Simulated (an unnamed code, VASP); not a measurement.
# TaN in VASP and in the unnamed code

```xyz
4
Lattice="2.9169 0.0000 0.0000 -1.4584 2.5261 0.0000 0.0000 0.0000 5.9142" Properties=species:S:1:pos:R:3 pbc="T T T"
Ta   -0.0500   -0.1500    0.0000
Ta    0.0500    0.1500    2.9571
N     0.0000    1.6841    1.4786
N     1.4584    0.8420    4.4357
```

Change from the starting cell: mode 4 frozen in at -0.050 Å and mode 5 at -0.150 Å (largest displacements).

Alike in both runs: task single point; functional PBE; k mesh 15 × 15 × 8; occupations gaussian, width 0.15 eV; no spin polarisation.

|  | VASP | unnamed code |
| --- | --- | --- |
| version | VASP 6.6.1 | unnamed code |
| potentials or method | VASP PAW PBE potentials, release 64 (Ta_pv, N) | scalar-relativistic, plane waves, PAW |
| plane-wave cutoff (eV) | 520 | 520 |
| valence electrons in the cell | 32 | 36 |

|  | VASP | unnamed code | unnamed code less VASP |
| --- | --- | --- | --- |
| gap on the k mesh at the Fermi level (eV) | none | none | - |
| pressure (GPa) | 4.5 | 3.7 | -0.81 |
| traceless stress, the component that is largest in VASP (GPa) | 2.20 | 2.10 | -0.105 |
| rms of the force components (eV/Å) | 0.821 | 0.816 | -0.0047 |

Atom by atom the forces differ by 0.005 eV/Å (rms over components). A gap of «none» marks a metal or a gap that the smearing closes. VASP's potentials hold 32 valence electrons a cell and the unnamed code's 36, so a difference there can come from the potentials and not from the codes.

Spin-orbit coupling is off throughout.

How long it took:

- unnamed code: 53 s of wall time on 2 threads of an Arm Neoverse N1, started by `dft run input.yaml --threads 2 --pin off --max-ram 4096MiB --backend cpu --events-out ev --progress --plain --runs-dir out`.

Each run was timed once on a shared host, so it is rough. A time includes anything else that the run computed. The unnamed code was a development build. These times show the scale of the cost.
